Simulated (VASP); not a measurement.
# Ni (Fm-3m) in VASP: notebook

The runs below take Ni through single point, with PBE.

Program: VASP 6.6.1. These are calculated values, not measurements. Logs are shortened: lines on timing, memory, paths and dates and some standing lists are left out, and cuts for length are marked.

## (1) The cell of the first run

It takes space group Fm-3m (No. 225, cubic). The conventional cell has a = 3.519 Å, b = 3.519 Å, c = 3.519 Å, α = 90.00°, β = 90.00°, γ = 90.00°. Ni (site symmetry m-3m) has 12 Ni at 2.49 Å within 3.3 Å.

## (2) Single point, PBE, non-collinear spin, typed start, spin-orbit coupling

Contents of INCAR:

```
ALGO = Normal
EDIFF = 1E-6
ENCUT = 520
GGA = PE
GGA_COMPAT = False
ISIF = 2
ISMEAR = -1
LASPH = True
LCHARG = False
LMAXMIX = 4
LORBIT = 11
LORBMOM = True
LREAL = False
LSORBIT = True
LWAVE = False
MAGMOM = 0 0 0.672
NBANDS = 21
NELM = 150
PREC = Accurate
SIGMA = 0.05
```

Contents of KPOINTS:

```
k-points
0
Gamma
  15 15 15
```

Contents of POSCAR:

```
Ni
1.0
    0.0000000000      1.7596893266      1.7596893266
    1.7596893266      0.0000000000      1.7596893266
    1.7596893266      1.7596893266      0.0000000000
Ni
1
Direct
    0.0000000000      0.0000000000      0.0000000000
```

Potentials or basis: VASP PAW PBE potentials, release 64 (Ni).

Started as:

```bash
$ cat potpaw_PBE.64/Ni/POTCAR > POTCAR
$ mpirun -np 1 vasp_ncl > vasp.out
```

OUTCAR:

```text
EDIFF = 1E-6
   ENCUT = 520
   GGA = PE
   ISIF = 2
   ISMEAR = -1
   LASPH = True
   LORBIT = 11
   LREAL = False
   LSORBIT = True
   NELM = 150
   PREC = Accurate

 ion  position               nearest neighbor table
   1  0.000  0.000  0.000-

  LATTYP: Found a face centered cubic cell.
 ALAT       =     3.5193786532

  Lattice vectors:

 A1 = (   0.0000000000,   1.7596893266,   1.7596893266)
 A2 = (   1.7596893266,   0.0000000000,   1.7596893266)
 A3 = (   1.7596893266,   1.7596893266,   0.0000000000)

Analysis of symmetry for initial positions (statically):
=====================================================================
 Subroutine PRICEL returns:
 Original cell was already a primitive cell.

 Routine SETGRP: Setting up the symmetry group for a
 face centered cubic supercell.

 Subroutine GETGRP returns: Found 48 space group operations
 (whereof 48 operations were pure point group operations)
 out of a pool of 48 trial point group operations.

The static configuration has the point symmetry O_h .

Analysis of symmetry for dynamics (positions and initial velocities):
=====================================================================
 Subroutine PRICEL returns:
 Original cell was already a primitive cell.

 Routine SETGRP: Setting up the symmetry group for a
 face centered cubic supercell.

 Subroutine GETGRP returns: Found 48 space group operations
 (whereof 48 operations were pure point group operations)
 out of a pool of 48 trial point group operations.

The dynamic configuration has the point symmetry O_h .

Analysis of structural, dynamic, and magnetic symmetry:
=====================================================================
 Subroutine PRICEL returns:
 Original cell was already a primitive cell.

 Routine SETGRP: Setting up the symmetry group for a
 face centered cubic supercell.

 Subroutine GETGRP returns: Found  8 space group operations
 (whereof  8 operations were pure point group operations)
 out of a pool of 48 trial point group operations.

The overall configuration has the point symmetry C_4h.

 Subroutine INISYM returns: Found  8 space group operations
 (whereof  8 operations are pure point group operations),
 and found     1 'primitive' translations

----------------------------------------------------------------------------------------

                                     Primitive cell

  volume of cell :      10.8978

  direct lattice vectors                    reciprocal lattice vectors
     0.000000000  1.759689327  1.759689327    -0.284141065  0.284141065  0.284141065
     1.759689327  0.000000000  1.759689327     0.284141065 -0.284141065  0.284141065
     1.759689327  1.759689327  0.000000000     0.284141065  0.284141065 -0.284141065

  length of vectors
     2.488576511  2.488576511  2.488576511     0.492146762  0.492146762  0.492146762

  position of ions in fractional coordinates (direct lattice)
     0.000000000  0.000000000  0.000000000

  ion indices of the primitive-cell ions
   primitive index   ion index
                 1           1

----------------------------------------------------------------------------------------

 KPOINTS: k-points

Automatic generation of k-mesh.
 Grid dimensions read from file:
 generate k-points for:   15   15   15

 Generating k-lattice:

  Cartesian coordinates                     Fractional coordinates (reciprocal lattice)
    -0.018942738  0.018942738  0.018942738     0.066666667  0.000000000  0.000000000
     0.018942738 -0.018942738  0.018942738     0.000000000  0.066666667  0.000000000
     0.018942738  0.018942738 -0.018942738     0.000000000  0.000000000  0.066666667

  Length of vectors
     0.032809784  0.032809784  0.032809784

  Shift w.r.t. Gamma in fractional coordinates (k-lattice)
     0.000000000  0.000000000  0.000000000

 Subroutine IBZKPT returns following result:
[... 39 lines left out ...]
 SYSTEM =  unknown system
   PREC   = accura    normal or accurate (medium, high low for compatibility)
   ISTART =      0    job   : 0-new  1-cont  2-samecut
   ICHARG =      2    charge: 1-file 2-atom 10-const
   ISPIN  =      1    spin polarized calculation?
   LNONCOLLINEAR =      T non collinear calculations
   LSORBIT =      T    spin-orbit coupling
   LASPH  =      T    aspherical Exc in radial PAW
   ENCUT  =  520.0 eV  38.22 Ry    6.18 a.u.   4.63  4.63  4.63*2*pi/ulx,y,z
   NELM   =    150;   NELMIN=  2; NELMDL= -5     # of ELM steps
   EDIFF  = 0.1E-05   stopping-criterion for ELM
   LREAL  =      F    real-space projection
   EDIFFG = 0.1E-04   stopping-criterion for IOM
   NSW    =      0    number of steps for IOM
   IBRION =     -1    ionic relax: 0-MD 1-quasi-New 2-CG
   NFREE  =      0    steps in history (QN), initial steepest desc. (CG)
   ISIF   =      2    stress and relaxation
   ISYM   =      2    0-nonsym 1-usesym 2-fastsym
   POTIM  = 0.5000    time-step for ionic-motion
   TEBEG  =    0.0;   TEEND  =   0.0 temperature during run
   PSTRESS=    0.0 pullay stress
   NELECT =      10.0000    total number of electrons
   NUPDOWN=      -1.0000    fix difference up-down
   EMIN   =  10.00;   EMAX   =-10.00  energy-range for DOS
   EFERMI =   0.00;   METHOD = LEGACY
   ISMEAR =    -1;   SIGMA  =   0.05  broadening in eV -4-tet -1-fermi 0-gaus
   EFERMI_NEDOS =   21; number of points for ismear=-14 and -15
   IALGO  =     38    algorithm
   IMIX   =      4    mixing-type and parameters
     AMIX     =   0.40;   BMIX     =  1.00
     AMIX_MAG =   1.60;   BMIX_MAG =  1.00
  volume/ion in A,a.u.               =      10.90        73.54
  Fermi-wavevector in a.u.,A,eV,Ry     =   1.590849  3.006268 34.433612  2.530799
  Thomas-Fermi vector in A             =   2.689480
   LORBIT       =     11    0 simple, 1 ext, 2 COOP (PROOUT), +10 PAW based schemes
   GGA     = PE    functional components
   LHFCALC =     F    Hartree Fock is set to
   AEXX    =    0.0000 exact exchange contribution
   IVDW    =     0    specifies the selected vdW correction
   LEPSILON=     F    determine dielectric tensor
   LRPA    =     F    only Hartree local field effects (RPA)
  energy-cutoff  :      520.00
  volume of cell :       10.90
 maximum number of plane-waves:       608
   NGX =  9   NGY =  9   NGZ =  9

 number of electron      10.0000009 magnetization      -0.0000000     -0.0000000      0.6413710

 number of electron      10.0000009 magnetization      -0.0000000      0.0000000      0.6413650

 number of electron      10.0000009 magnetization       0.0000000      0.0000000      0.6413656

 Free energy of the ion-electron system (eV)
  ---------------------------------------------------
  ext. energy  EPLUGINS =         0.00000000
  ---------------------------------------------------
  free energy    TOTEN  =        -5.48798485 eV

  energy without entropy =       -5.47397206  energy(sigma->0) =       -5.48097845

 E-fermi :   9.3525     XC(G=0): -13.2464

 val. band max:        9.3517068118   @ k =  -0.1333   0.2000   0.4000
 cond. band min:       9.3532932776   @ k =   0.0000   0.4000   0.2667
 fundamental gap:      0.0015864658
 Fermi energy:         9.3525322196

 k-point     1 :       0.0000    0.0000    0.0000
  band No.  band energies     occupation
      1       0.3215      1.00000
      2       0.3523      1.00000
      3       6.8582      1.00000
      4       6.8973      1.00000
      5       6.9467      1.00000
      6       7.6096      1.00000
[... 565 lines left out ...]
     20      34.1809      0.00000
     21      38.3373      0.00000

 [... further k-points ...]
[... 5 lines left out ...]
  --------------------------------------------------------------------------------------
  -------------------------------------------------------------------------------------
  Total        0.0001897      0.0001897     -0.0000380     -0.0000000     -0.0000000     -0.0000000
  in kB        0.0278868      0.0278868     -0.0055940     -0.0000055     -0.0000000     -0.0000000
  external PRESSURE =       0.0167265 kB  Pullay stress =       0.0000000 kB

 VOLUME and BASIS-vectors are now :
 -----------------------------------------------------------------------------
  energy-cutoff  :      520.00
  volume of cell :       10.90
      direct lattice vectors                 reciprocal lattice vectors
     0.000000000  1.759689327  1.759689327    -0.284141065  0.284141065  0.284141065
     1.759689327  0.000000000  1.759689327     0.284141065 -0.284141065  0.284141065
     1.759689327  1.759689327  0.000000000     0.284141065  0.284141065 -0.284141065

 POSITION                                       TOTAL-FORCE (eV/Angst)
 -----------------------------------------------------------------------------------
      0.00000      0.00000      0.00000         0.000000      0.000000      0.000000
 -----------------------------------------------------------------------------------
    total drift:                                0.000000      0.000000      0.000000

  FREE ENERGIE OF THE ION-ELECTRON SYSTEM (eV)
  ---------------------------------------------------
  free  energy   TOTEN  =        -5.4879848537 eV

  energy  without entropy=       -5.4739720554  energy(sigma->0) =       -5.48097845

 orbital moment (x)

 # of ion     p       d       tot
 ----------------------------------------
  1         0.000  -0.000  -0.000
 ----------------------------------------
            0.000  -0.000  -0.000

 orbital moment (y)

 # of ion     p       d       tot
 ----------------------------------------
  1         0.000   0.000   0.000
 ----------------------------------------
            0.000   0.000   0.000

 orbital moment (z)

 # of ion     p       d       tot
 ----------------------------------------
  1         0.000   0.048   0.048
 ----------------------------------------
            0.000   0.048   0.048

 Spin-Orbit-Coupling matrix elements

 Ion:    1  E_soc:     -0.0183045
 l=   1
     0.0000000    -0.0004030    -0.0004010
    -0.0004030     0.0000000    -0.0004030
    -0.0004010    -0.0004030     0.0000000
 l=   2
     0.0000000    -0.0004585     0.0000000    -0.0004585    -0.0022898
    -0.0004585     0.0000000    -0.0015944    -0.0004881    -0.0005308
     0.0000000    -0.0015944     0.0000000    -0.0015944     0.0000000
    -0.0004585    -0.0004881    -0.0015944     0.0000000    -0.0005308
    -0.0022898    -0.0005308     0.0000000    -0.0005308     0.0000000
 l=   3
     0.0000000     0.0000000     0.0000000     0.0000000     0.0000000     0.0000000     0.0000000
     0.0000000     0.0000000     0.0000000     0.0000000     0.0000000     0.0000000     0.0000000
     0.0000000     0.0000000     0.0000000     0.0000000     0.0000000     0.0000000     0.0000000
     0.0000000     0.0000000     0.0000000     0.0000000     0.0000000     0.0000000     0.0000000
     0.0000000     0.0000000     0.0000000     0.0000000     0.0000000     0.0000000     0.0000000
     0.0000000     0.0000000     0.0000000     0.0000000     0.0000000     0.0000000     0.0000000
     0.0000000     0.0000000     0.0000000     0.0000000     0.0000000     0.0000000     0.0000000

 total charge

# of ion       s       p       d       tot
------------------------------------------
    1        0.498   0.497   8.312   9.307

 magnetization (x)

# of ion       s       p       d       tot
------------------------------------------
    1        0.000   0.000   0.000   0.000

 magnetization (y)

# of ion       s       p       d       tot
------------------------------------------
    1        0.000   0.000   0.000   0.000

 magnetization (z)

# of ion       s       p       d       tot
------------------------------------------
    1       -0.006  -0.025   0.684   0.653
```

Wall time 7.3 min (1 thread of Intel Xeon Platinum 8124M at 3.00GHz (Skylake/Cascade Lake), shared host); peak memory 0.28 GiB.

Results:

```yaml
Free_energy: -5.4880 eV
Pressure: 0.0 GPa
Net_moment: 0.64 μB per cell
Valence_electrons_inside_the_program's_atomic_spheres: Ni 9.31
```

Moments on the atoms (μB; x, y, z):
```
Ni  0.00 0.00 0.65
```

## (3) Single point, PBE, collinear spin, ferromagnetic start (volume scaled by 1.08)

Contents of INCAR:

```
SYSTEM = Ni
PREC = Accurate
ENCUT = 520
EDIFF = 1E-6
ISMEAR = -1
SIGMA = 0.05
LREAL = .False.
LASPH = .True.
NELM = 150
ALGO = Normal
ISIF = 2
LWAVE = .False.
LCHARG = .False.
ISPIN = 2
MAGMOM = 0.672
LORBIT = 11
LMAXMIX = 4
GGA = PE
NBANDS = 15
```

Contents of KPOINTS:

```
Automatic mesh
0
Gamma
  25 25 25
  0 0 0
```

Contents of POSCAR:

```
Ni
1.0
    0.0000000000      1.8054158533      1.8054158533
    1.8054158533      0.0000000000      1.8054158533
    1.8054158533      1.8054158533      0.0000000000
Ni
1
Direct
    0.0000000000      0.0000000000      0.0000000000
```

Potentials or basis: VASP PAW PBE potentials, release 64 (Ni).

Started as:

```bash
$ cat potpaw_PBE.64/Ni/POTCAR > POTCAR
$ mpirun -np 1 vasp_std > vasp.out
```

Wall time 1.7 min (1 thread of Intel Xeon Platinum 8124M at 3.00GHz (Skylake/Cascade Lake), shared host); peak memory 0.23 GiB.

It converged, with:

```yaml
Free_energy: -5.4402 eV
Pressure: -12.6 GPa
Net_moment: 0.64 μB per cell
Site_moments: Ni +0.66 μB
Valence_electrons_inside_the_program's_atomic_spheres: Ni 9.18
```

Levels at points of the mesh, in eV from the Fermi level:
Spin up:
```
           k point  band 1  band 2  band 3  band 4  band 5  band 6  band 7  band 8  band 9  band 10
(0.00, 0.00, 0.00)   -8.48   -2.26   -2.26   -2.26   -1.20   -1.20   23.05   26.30   26.30    26.30
```
Spin down:
| k point | band 2 | band 3 | band 4 | band 5 | band 6 | band 7 | band 8 | band 9 |
| --- | --- | --- | --- | --- | --- | --- | --- | --- |
| (0.00, 0.00, 0.00) | -1.49 | -1.49 | -1.49 | -0.60 | -0.60 | 22.87 | 26.29 | 26.29 |

Caveat: the cell differs from its parent crystal (volume scaled by 1.08).

## (4) Single point, PBE, collinear spin, ferromagnetic start (volume scaled by 1.12)

Contents of INCAR:

```
PREC = Accurate
ENCUT = 520
EDIFF = 1E-6
ISMEAR = -1
SIGMA = 0.05
LREAL = F
LASPH = T
NELM = 150
ALGO = Normal
ISIF = 2
LWAVE = F
LCHARG = F
ISPIN = 2
MAGMOM = 0.672
LORBIT = 11
LMAXMIX = 4
GGA = PE
NBANDS = 15
```

Contents of KPOINTS:

```
Automatic mesh
0
Gamma
  25 25 25
```

Contents of POSCAR:

```
Ni
1.0
    0.0000000000      1.8274352899      1.8274352899
    1.8274352899      0.0000000000      1.8274352899
    1.8274352899      1.8274352899      0.0000000000
Ni
1
Direct
    0.0000000000      0.0000000000      0.0000000000
```

Started as:

```bash
$ cat potpaw_PBE.64/Ni/POTCAR > POTCAR
$ mpirun -np 1 vasp_std > vasp.out
```

Wall time 2 min (1 thread of Intel Xeon Platinum 8124M at 3.00GHz (Skylake/Cascade Lake), shared host); peak memory 0.23 GiB.

Results (log left out):

```yaml
Free_energy: -5.4000 eV
Pressure: -16.8 GPa
Net_moment: 0.65 μB per cell
Site_moments: Ni +0.68 μB
Valence_electrons_inside_the_program's_atomic_spheres: Ni 9.13
```

Levels at points of the mesh, in eV from the Fermi level:
Spin up:
```csv
k point,band 2,band 3,band 4,band 5,band 6,band 7,band 8,band 9
"(0.00, 0.00, 0.00)",-2.19,-2.19,-2.19,-1.18,-1.18,22.74,25.71,25.71
```
Spin down:
| k point | band 2 | band 3 | band 4 | band 5 | band 6 | band 7 | band 8 | band 9 |
| --- | --- | --- | --- | --- | --- | --- | --- | --- |
| (0.00, 0.00, 0.00) | -1.40 | -1.40 | -1.40 | -0.57 | -0.57 | 22.55 | 25.70 | 25.70 |

Caveat: the cell differs from its parent crystal (volume scaled by 1.12).

## (5) Single point, PBE

This run uses another cell than the first one, of 10.85 Å³/atom, 0.996 times its volume.

Contents of INCAR:

```
SYSTEM = Ni
PREC = Accurate ; ENCUT = 600
EDIFF = 1E-6 ; ISMEAR = -1
SIGMA = 0.1 ; LREAL = .FALSE.
LASPH = .TRUE. ; NELM = 120
ALGO = Normal ; ISIF = 2
LWAVE = .FALSE. ; LCHARG = .TRUE.
GGA = PE ; LELF = .TRUE.
LVHAR = .TRUE. ; NBANDS = 11
GGA_COMPAT = .FALSE.
```

Contents of KPOINTS:

```
Automatic mesh
0
G
  2 2 2
  0 0 0
```

Contents of POSCAR:

```
Ni
1.0
    0.0000000000      1.7572466680      1.7572466680
    1.7572466680      0.0000000000      1.7572466680
    1.7572466680      1.7572466680      0.0000000000
Ni
1
Direct
    0.0000000000      0.0000000000      0.0000000000
```

Started as:

```bash
$ cat potpaw_PBE.64/Ni/POTCAR > POTCAR
$ mpirun -np 1 vasp_std > vasp.out
```

Run time: 5.3 s. Hardware: 1 thread of Intel Xeon Platinum 8259CL at 2.50GHz (Skylake/Cascade Lake), shared host; peak memory 0.12 GiB.

It converged, with:

| Item | Value |
| --- | --- |
| Free energy | -2.9450 eV |
| Pressure | 34.4 GPa |
| Band gap on the k mesh | zero (band 5 reaches 9.31 eV, above the bottom of band 6 at 8.42 eV) |

Levels at points of the mesh, in eV from the Fermi level:
```tsv
k point	band 2	band 3	band 4	band 5	band 6	band 7	band 8	band 9	band 10	band 11
(0.00, 0.00, 0.00)	-2.02	-2.02	-2.02	-0.89	-0.89	23.72	27.74	27.74	27.74	30.70
(0.50, 0.00, 0.00)	-2.05	-2.05	-0.22	-0.17	-0.17	5.96	22.27	24.84	24.84	27.72
(0.50, 0.50, 0.00)	-3.86	-0.17	0.00	0.00	2.51	9.46	14.95	14.95	19.91	23.48
```

Caveat: the k points lie up to 1.55 Å⁻¹ apart; the run has no spin polarisation.

(Part 1 of 2 ends here.)
